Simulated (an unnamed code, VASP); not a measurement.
## GaAs in VASP and in the unnamed code

The input INCAR:

```
PREC     = Accurate       # precision mode
ENCUT    = 520            # plane-wave cutoff, eV
EDIFF    = 1E-8           # SCF threshold, eV
ISMEAR   = -1             # smearing method
SIGMA    = 0.05           # smearing width, eV
LREAL    = False          # projectors in reciprocal space
LASPH    = True           # aspherical terms in the spheres
NELM     = 100            # most SCF steps
ALGO     = Normal         # electronic algorithm
ISIF     = 2              # what is computed and relaxed
LWAVE    = False          # write WAVECAR
LCHARG   = False          # write CHGCAR
GGA      = CA             # functional
LEFG     = True         
NBANDS   = 16             # bands
```

The input KPOINTS:

```
Automatic mesh
0
Gamma
  11 11 11
```

File POSCAR:

```
GaAs
1.0
    0.0000000000      2.8833870000      2.8268500000
    2.8833870000      0.0000000000      2.8268500000
    2.8833870000      2.8833870000      0.0000000000
Ga As
1 1
Direct
    0.0000000000      0.0000000000      0.0000000000
    0.7500000000      0.7500000000      0.7500000000
```

Input for the unnamed code:

```yaml
crystal:
  lattice:
    - [0.0, 2.883387, 2.82685]
    - [2.883387, 0.0, 2.82685]
    - [2.883387, 2.883387, 0.0]
  atoms:
    - { symbol: Ga, position: [0.0, 0.0, 0.0] }
    - { symbol: As, position: [0.75, 0.75, 0.75] }
kpoints:
  mp_grid: { grid: [11, 11, 11] }
scf:
  occupations: { method: fermi_dirac, width: 0.05 }
hamiltonian:
  xc: lda
  pseudopotentials: { kind: paw }
output:
  forces: true
  stress: true
  eigenvalues: true
  efg: { contact_densities: true }
```

Change from the starting cell: equal xx and yy strain of +2 %, PAW files.

Alike in both runs: task electric field gradients; functional LDA; k mesh 11 × 11 × 11; occupations fermi-dirac, width 0.05 eV; no spin polarisation.

|  | VASP | unnamed code |
| --- | --- | --- |
| version | VASP 6.6.1 | unnamed code |
| potentials or method | VASP PAW LDA potentials, release 64 (Ga_d, As) | PAW with the unnamed code's default frozen-core files, scalar-relativistic |
| plane-wave cutoff (eV) | 520 | 420 |
| valence electrons in the cell | 18 | 28 |

|  | VASP | unnamed code | unnamed code less VASP |
| --- | --- | --- | --- |
| pressure (GPa) | -4.0 | -4.2 | -0.23 |
| traceless stress, the component that is largest in VASP (GPa) | 0.78 | 0.78 | +0.003 |
| size of Vzz on the site where it differs most (V/Å²) | 3.3 | 3.7 | +0.39 |

LDA's correlation is that of Perdew and Zunger in VASP and of Perdew and Wang (1992) in the unnamed code. VASP's potentials hold 18 valence electrons a cell and the unnamed code's 28, so a difference there can come from the potentials and not from the codes.

Time and hardware:

- unnamed code: 5 s of wall time on 1 thread of an Intel Xeon 6975P-C (Granite Rapids), started by `dft run input.yaml --threads 1 --pin off --max-ram 3072MiB --backend cpu --events-out ev --progress --plain --runs-dir out`.

Each time is that of a single run on a shared host, so it is rough. A time includes anything else that the run computed. The unnamed code was a development build. These times show the scale of the cost.
